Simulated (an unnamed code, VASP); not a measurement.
# One calculation of Al4O, two programs

```
Al O
1.0
    -1.34262   -2.56365    0.00000
    -4.02787    2.56365    0.00000
     0.00000    0.00000  -11.46961
Al O
8 2
Direct
  0.50000 0.50000 0.62316
  0.00000 0.00000 0.62316
  0.00000 0.00000 0.37684
  0.50000 0.50000 0.37684
  0.00000 0.00000 0.12879
  0.50000 0.50000 0.12879
  0.50000 0.50000 0.87121
  0.00000 0.00000 0.87121
  0.75000 0.75000 0.00000
  0.25000 0.25000 0.00000
```

Alike in both runs: task single point; functional PBE; k mesh 8 × 6 × 2; occupations gaussian, width 0.2 eV; no spin polarisation.

|  | VASP | unnamed code |
| --- | --- | --- |
| version | VASP 6.6.1 | unnamed code |
| potentials or method | VASP PAW PBE potentials, release 64 (Al, O), cutoff 520 eV | scalar-relativistic, plane waves, PAW |
| valence electrons in the cell | 36 | 36 |

The unnamed code gave:

* gap on the k mesh at the Fermi level (eV): none
* pressure (GPa): 0.1
* traceless stress, the component that is largest in VASP (GPa): -1.20
* rms of the force components (eV/Å): 0.029

**Question.** Estimate VASP's values.

**Answer.** gap on the k mesh at the Fermi level (eV): none; pressure (GPa): 0.0; traceless stress, the component that is largest in VASP (GPa): -1.21; rms of the force components (eV/Å): 0.029.

Atom by atom the forces differ by 0.002 eV/Å (rms over components). A gap of «none» marks a metal or a gap that the smearing closes.

How long it took:

|  | VASP | unnamed code |
| --- | --- | --- |
| wall time | not given | 4 s |
| run on | 1 core | 1 thread |
| processor | AMD EPYC 9R14 (Zen 4) | AMD EPYC 9R45 (Zen 5) |
| launch command | `mpirun -np 1 vasp_std > vasp.out` | `dft run input.yaml --threads 1 --pin off --max-ram 2560MiB --backend cpu --events-out ev --progress --plain --runs-dir out` |

Each run was timed once on a host shared with other jobs, which can slow it. A time includes anything else that the run computed. The unnamed code was a development build. These times show the scale of the cost.
